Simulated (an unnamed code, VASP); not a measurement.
# Ge2Sb2Te5 in VASP and in the unnamed code

INCAR

```
SYSTEM = Ge2Sb2Te5
ALGO = Fast ; EDIFF = 1E-6
ENCUT = 520 ; GGA = PE
ISIF = 2 ; ISMEAR = 0
LASPH = .True. ; LCHARG = .False.
LREAL = .False. ; LWAVE = .False.
NBANDS = 44 ; NELM = 60
PREC = Accurate ; SIGMA = 0.03
```

Contents of KPOINTS:

```
k-points
0
Gamma
  9 9 2
  0 0 0
```

Contents of POSCAR:

```
Ge2Sb2Te5
1.0
    3.9655000000      0.0000000000      0.0000000000
   -1.9827500000      3.4342237387      0.0000000000
    0.0000000000      0.0000000000     18.3880000000
Ge Sb Te
2 2 5
Direct
    0.0000000000      0.0000000000      0.3314713560
    0.0000000000      0.0000000000      0.6685286440
    0.3333333333      0.6666666667      0.1121550832
    0.6666666667      0.3333333333      0.8878449168
    0.0000000000      0.0000000000      0.0000000000
    0.3333333333      0.6666666667      0.7913602895
    0.6666666667      0.3333333333      0.2086397105
    0.3333333333      0.6666666667      0.4097504733
    0.6666666667      0.3333333333      0.5902495267
```

Input for the unnamed code:

```yaml
crystal:
  lattice:
    - [3.9655, 0.0, 0.0]
    - [-1.98275, 3.4342237387, 0.0]
    - [0.0, 0.0, 18.388]
  atoms:
    - { symbol: Ge, position: [0.0, 0.0, 0.331471356] }
    - { symbol: Ge, position: [0.0, 0.0, 0.668528644] }
    - { symbol: Sb, position: [0.3333333333, 0.6666666667, 0.1121550832] }
    - { symbol: Sb, position: [0.6666666667, 0.3333333333, 0.8878449168] }
    - { symbol: Te, position: [0.0, 0.0, 0.0] }
    - { symbol: Te, position: [0.3333333333, 0.6666666667, 0.7913602895] }
    - { symbol: Te, position: [0.6666666667, 0.3333333333, 0.2086397105] }
    - { symbol: Te, position: [0.3333333333, 0.6666666667, 0.4097504733] }
    - { symbol: Te, position: [0.6666666667, 0.3333333333, 0.5902495267] }
basis:
  ecutwfc: 420
kpoints:
  mp_grid: { grid: [9, 9, 2] }
hamiltonian:
  xc: pbe
  pseudopotentials: { kind: paw, paw: { folder: soft_1 } }
scf:
  occupations: { method: gaussian, width: 0.03 }
output:
  forces: true
  stress: true
  eigenvalues: true
```

Alike in both runs: task single point; functional PBE; k mesh 9 × 9 × 2; occupations gaussian, width 0.03 eV; no spin polarisation.

|  | VASP | unnamed code |
| --- | --- | --- |
| version | VASP 6.6.1 | unnamed code |
| potentials or method | VASP PAW PBE potentials, release 64 (Ge_d, Sb, Te) | scalar-relativistic, plane waves, PAW |
| plane-wave cutoff (eV) | 520 | 420 |
| valence electrons in the cell | 68 | 138 |

|  | VASP | unnamed code | unnamed code less VASP |
| --- | --- | --- | --- |
| gap on the k mesh at the Fermi level (eV) | none | none | - |
| pressure (GPa) | 7.8 | 7.8 | -0.05 |
| traceless stress, the component that is largest in VASP (GPa) | -1.98 | -2.00 | -0.022 |
| rms of the force components (eV/Å) | 0.375 | 0.359 | -0.0163 |

Atom by atom the forces differ by 0.017 eV/Å (rms over components). A gap of «none» marks a metal or a gap that the smearing closes. VASP's potentials hold 68 valence electrons a cell and the unnamed code's 138, so a difference there can come from the potentials and not from the codes.

Spin-orbit coupling is off throughout.

Run times:

- unnamed code: 27 s of wall time on 2 threads of an Arm Neoverse N1, started by `dft run input.yaml --threads 2 --pin off --max-ram 4096MiB --backend cpu --events-out ev --progress --plain --runs-dir out`.

Each run was timed once on a shared host, so it is rough. A time includes anything else that the run computed. The unnamed code was a development build. These times show the scale of the cost.
